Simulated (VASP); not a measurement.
A run of VASP 6.6.1:

File INCAR:

```
ALGO = Normal ; EDIFF = 1E-6
ENCUT = 520 ; GGA = PE
ISIF = 2 ; ISMEAR = 1
LASPH = T ; LCHARG = F
LREAL = Auto ; LWAVE = F
NBANDS = 136 ; NELM = 60
PREC = Accurate ; SIGMA = 0.1
```

Contents of KPOINTS:

```
k-points
0
Gamma
  2 2 2
```

POSCAR

```
Ti12B24F
1.0
    6.0635047200      0.0000000600      0.0000000000
   -4.5476286100      7.8767236400      0.0000000000
    0.0000000000      0.0000000000      6.4483601600
Ti B F
12 24 1
Direct
   -0.0217614900     -0.0319232600     -0.0244285500
   -0.0111317400     -0.0022762000      0.4975903000
   -0.0014999000      0.3594745300     -0.0212027500
    0.0040634500      0.3346784600      0.5007772200
   -0.0024589100      0.6651361300     -0.0022269400
   -0.0002490900      0.6677395200      0.4957269600
    0.4878269800     -0.0040640200     -0.0033669700
    0.4796674700     -0.0114832200      0.5068885600
    0.5158469900      0.3427812600     -0.0075460100
    0.5189484400      0.3452752900      0.5028123600
    0.4964176100      0.6651428500     -0.0024476400
    0.4955700400      0.6652770200      0.4947007200
    0.2015718000      0.2342113600      0.2929714400
    0.3397892000      0.1126268400      0.2647133000
    0.1611789400      0.2173020800      0.7322087200
    0.3292314600      0.1154360400      0.7469471300
    0.1653891800      0.5517077600      0.2465664900
    0.3371211900      0.4515362100      0.2578716800
    0.1698058800      0.5576561400      0.7391975300
    0.3242123800      0.4437016600      0.7415597300
    0.1675251800      0.8903096900      0.2460443100
    0.3246769900      0.7788786300      0.2463458100
    0.1650640700      0.8847145100      0.7444701300
    0.3280385600      0.7781279300      0.7470743400
    0.6644518100      0.2199736700      0.2486812500
    0.7860277300      0.0963540700      0.2725803800
    0.6636591100      0.2186479500      0.7450234300
    0.8274058000      0.1116270900      0.7412775000
    0.6700058700      0.5571830800      0.2502626000
    0.8264521500      0.4450876200      0.2466322500
    0.6629420300      0.5530211300      0.7430528600
    0.8273341400      0.4476479000      0.7470798200
    0.6651585800      0.8864008700      0.2467883300
    0.8304994800      0.7802552000      0.2475415500
    0.6637871800      0.8866999900      0.7426899200
    0.8210066200      0.7747659400      0.7341065800
    0.0528947400      0.1813904000      0.0967055900
```

Potentials or basis: VASP PAW PBE potentials, release 64 (Ti_sv, B, F).

Launch:

```console
$ cat potpaw_PBE.64/Ti_sv/POTCAR potpaw_PBE.64/B/POTCAR potpaw_PBE.64/F/POTCAR > POTCAR
$ mpirun -np 1 vasp_std > vasp.out
```

Hardware: 1 thread of Intel(R) Xeon(R) Platinum 8559C (Emerald Rapids) (shared host).

Question: How long does it take, and how much memory?

Answer: It took 7.5 min on 1 thread of Intel(R) Xeon(R) Platinum 8559C (Emerald Rapids), with other jobs on the host, peak memory 0.51 GiB. Counts: scf iterations 19, k points 8.
